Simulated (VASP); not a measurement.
# LiNbO3 (R3c) in VASP: notebook, part 2 of 2

VASP 6.6.1.

## Step 3: Single point, PBEsol (atoms moved along the polar distortion)

File INCAR:

```
ALGO = Normal
EDIFF = 1E-6
ENCUT = 750
GGA = PS
GGA_COMPAT = False
ISIF = 2
ISMEAR = 0
LASPH = True
LCHARG = False
LREAL = False
LWAVE = False
NBANDS = 45
NELM = 120
PREC = Accurate
SIGMA = 0.01
```

File KPOINTS:

```
k-points
0
Gamma
  6 6 6
```

File POSCAR:

```
LiNbO3
1.0
    2.5758000000      1.4871388217      4.6230000005
   -2.5758000000      1.4871388217      4.6230000005
    0.0000000000     -2.9742776484      4.6229999989
Li Nb O
2 2 6
Direct
    0.7182801281      0.7182801281      0.7182801281
    0.2182801281      0.2182801281      0.2182801281
    1.0005230427      1.0005230427      1.0005230427
    0.5005230427      0.5005230427      0.5005230427
    0.2799848283      0.6411984762      0.8881985246
    0.6411984762      0.8881985246      0.2799848283
    0.8881985246      0.2799848283      0.6411984762
    0.3881985246      0.1411984762      0.7799848283
    0.7799848283      0.3881985246      0.1411984762
    0.1411984762      0.7799848283      0.3881985246
```

Potentials or basis: VASP PAW PBE potentials, release 64 (Li_sv, Nb_sv, O).

Command:

```bash
$ cat potpaw_PBE.64/Li_sv/POTCAR potpaw_PBE.64/Nb_sv/POTCAR potpaw_PBE.64/O/POTCAR > POTCAR
$ mpirun -np 1 vasp_std > vasp.out
```

It took 17 min on 1 thread of Oxide Virtual Turin-like, shared host; peak memory 0.42 GiB.

The run converged. Its results:

```
Free energy            : -83.4768 eV
Pressure               : -1.5 GPa
Largest force          : 0.045 eV/Å
Band gap on the k mesh : 3.50 eV (least direct gap 3.51 eV)
```

Forces on the atoms (eV/Å):
```
Li   0.000  0.000  0.000
Li   0.000  0.000  0.000
Nb   0.000  0.000  0.045
Nb   0.000  0.000  0.045
O    0.001  0.013 -0.015
O    0.011 -0.007 -0.015
O   -0.011 -0.006 -0.015
O   -0.011 -0.007 -0.015
O    0.011 -0.006 -0.015
O   -0.001  0.013 -0.015
```

Stress tensor (GPa, compression positive):
```
-1.42  0.00  0.00
 0.00 -1.42  0.00
 0.00  0.00 -1.54
```

Levels at points of the mesh, in eV from the valence-band top:
| k point | band 31 | band 32 | band 33 | band 34 | band 35 | band 36 | band 37 | band 38 |
| --- | --- | --- | --- | --- | --- | --- | --- | --- |
| (0.00, 0.00, 0.00) | -0.68 | -0.49 | -0.01 | -0.01 | 3.50 | 3.50 | 3.96 | 5.14 |
| (0.50, 0.00, 0.00) | -0.30 | -0.30 | -0.22 | -0.22 | 3.87 | 3.87 | 4.68 | 4.68 |
| (0.50, 0.50, 0.00) | -0.71 | -0.67 | -0.48 | -0.19 | 3.59 | 4.10 | 4.59 | 4.61 |
| (0.50, 0.50, 0.50) | -0.32 | -0.32 | -0.32 | -0.32 | 4.60 | 4.60 | 4.82 | 4.82 |

Caveat: the cell differs from its parent crystal (atoms moved along the polar distortion); the PAW data sets were made with another functional, which shifts forces and pressure a little. A k mesh can miss the band edges.

## Step 4: Single point, PBEsol (atoms moved along the polar distortion)

File INCAR:

```
SYSTEM = LiNbO3
ALGO = Normal
EDIFF = 1E-6
ENCUT = 750
GGA = PS
GGA_COMPAT = .False.
ISIF = 2
ISMEAR = 0
LASPH = .True.
LCHARG = .False.
LREAL = .False.
LWAVE = .False.
NBANDS = 45
NELM = 120
PREC = Accurate
SIGMA = 0.01
```

File KPOINTS:

```
k-points
0
Gamma
  6 6 6
  0 0 0
```

File POSCAR:

```
LiNbO3
1.0
    2.5758000000      1.4871388217      4.6230000005
   -2.5758000000      1.4871388217      4.6230000005
    0.0000000000     -2.9742776484      4.6229999989
Li Nb O
2 2 6
Direct
    0.7163836589      0.7163836589      0.7163836589
    0.2163836589      0.2163836589      0.2163836589
    0.9937901363      0.9937901363      0.9937901363
    0.4937901363      0.4937901363      0.4937901363
    0.2792404040      0.6404565048      0.8983142960
    0.6404565048      0.8983142960      0.2792404040
    0.8983142960      0.2792404040      0.6404565048
    0.3983142960      0.1404565048      0.7792404040
    0.7792404040      0.3983142960      0.1404565048
    0.1404565048      0.7792404040      0.3983142960
```

Potentials or basis: VASP PAW PBE potentials, release 64 (Li_sv, Nb_sv, O).

Command:

```bash
$ cat potpaw_PBE.64/Li_sv/POTCAR potpaw_PBE.64/Nb_sv/POTCAR potpaw_PBE.64/O/POTCAR > POTCAR
$ mpirun -np 1 vasp_std > vasp.out
```

OUTCAR:

```text
SYSTEM = LiNbO3
   EDIFF = 1E-6
   ENCUT = 750
   GGA = PS
   ISIF = 2
   ISMEAR = 0
   LASPH = .True.
   LREAL = .False.
   NELM = 120
   PREC = Accurate

 ion  position               nearest neighbor table
   1  0.716  0.716  0.716-  10 2.07   9 2.07   8 2.07   5 2.22   6 2.22   7 2.22
   2  0.216  0.216  0.216-   5 2.07   7 2.07   6 2.07  10 2.22   8 2.22   9 2.22
   3  0.994  0.994  0.994-   6 1.82   7 1.82   5 1.82   8 2.23  10 2.23   9 2.23
   4  0.494  0.494  0.494-   8 1.82   9 1.82  10 1.82   6 2.23   5 2.23   7 2.23
   5  0.279  0.640  0.898-   3 1.82   2 2.07   1 2.22   4 2.23
[... 1378 lines left out ...]
  external PRESSURE =      34.0848696 kB  Pullay stress =       0.0000000 kB

 VOLUME and BASIS-vectors are now :
 -----------------------------------------------------------------------------
  energy-cutoff  :      750.00
  volume of cell :      106.25
      direct lattice vectors                 reciprocal lattice vectors
     2.575800000  1.487138822  4.623000001     0.194114450  0.112072030  0.072103252
    -2.575800000  1.487138822  4.623000001    -0.194114450  0.112072030  0.072103252
     0.000000000 -2.974277648  4.622999999     0.000000000 -0.224144060  0.072103252

 POSITION                                       TOTAL-FORCE (eV/Angst)
 -----------------------------------------------------------------------------------
      0.00000     -0.00000      9.93552         0.000000      0.000000     -0.010414
      0.00000     -0.00000      3.00102         0.000000      0.000000     -0.010414
      0.00000     -0.00000     13.78288         0.000000     -0.000000      2.094511
      0.00000     -0.00000      6.84838         0.000000     -0.000000      2.094511
     -0.93042     -1.30412      8.40467         0.972789      0.283567     -0.694699
     -0.66419      1.45783      8.40467        -0.240819     -0.984243     -0.694699
      1.59461     -0.15371      8.40467        -0.731970      0.700677     -0.694699
      0.66419     -1.51645      6.09317         0.240819     -0.984243     -0.694699
      0.98119      1.33343      6.09317         0.731970      0.700677     -0.694699
     -1.64538      0.18302      6.09317        -0.972789      0.283567     -0.694699
 -----------------------------------------------------------------------------------
    total drift:                               -0.000000      0.000000      0.000968

  FREE ENERGIE OF THE ION-ELECTRON SYSTEM (eV)
  ---------------------------------------------------
  free  energy   TOTEN  =       -83.1868309801 eV

  energy  without entropy=      -83.1868309801  energy(sigma->0) =      -83.18683098
```

It took 13 min on 1 thread of Oxide Virtual Turin-like, shared host; peak memory 0.43 GiB.

What came out:

* Free energy: -83.1868 eV
* Pressure: 3.4 GPa
* Largest force: 2.095 eV/Å
* Band gap on the k mesh: 4.09 eV (least direct gap 4.17 eV)

Forces in eV/Å, atoms in the order of the input:
```
Li   0.000  0.000 -0.010
Li   0.000  0.000 -0.010
Nb   0.000  0.000  2.095
Nb   0.000  0.000  2.095
O    0.973  0.284 -0.695
O   -0.241 -0.984 -0.695
O   -0.732  0.701 -0.695
O    0.241 -0.984 -0.695
O    0.732  0.701 -0.695
O   -0.973  0.284 -0.695
```

Caveat: the cell differs from its parent crystal (atoms moved along the polar distortion); the cell stands under pressure; the PAW data sets were made with another functional, which shifts forces and pressure a little. A k mesh can miss the band edges.

## Step 5: Overview

```csv
cell,smearing,gap on the mesh (eV),pressure (GPa),largest force (eV/Å)
"as given, atomic positions A",gaussian 0.02 eV,3.50,-1.5,0.05
"as given, atomic positions A",gaussian 0.01 eV,3.50,-1.5,0.05
"as given, atomic positions B",gaussian 0.01 eV,4.09,3.4,2.09
```

Alike in all rows: task single point; level PBEsol; potentials or basis VASP PAW PBE potentials, release 64 (Li_sv, Nb_sv, O); no spin polarisation; k mesh 6 × 6 × 6; cutoff (eV) 750.

Caveats: the PAW data sets were made with another functional, which shifts forces and pressure a little; the cell stands under pressure (at least some runs).

Total energies depend on the potentials used, so only differences within one code and one set of settings carry meaning.
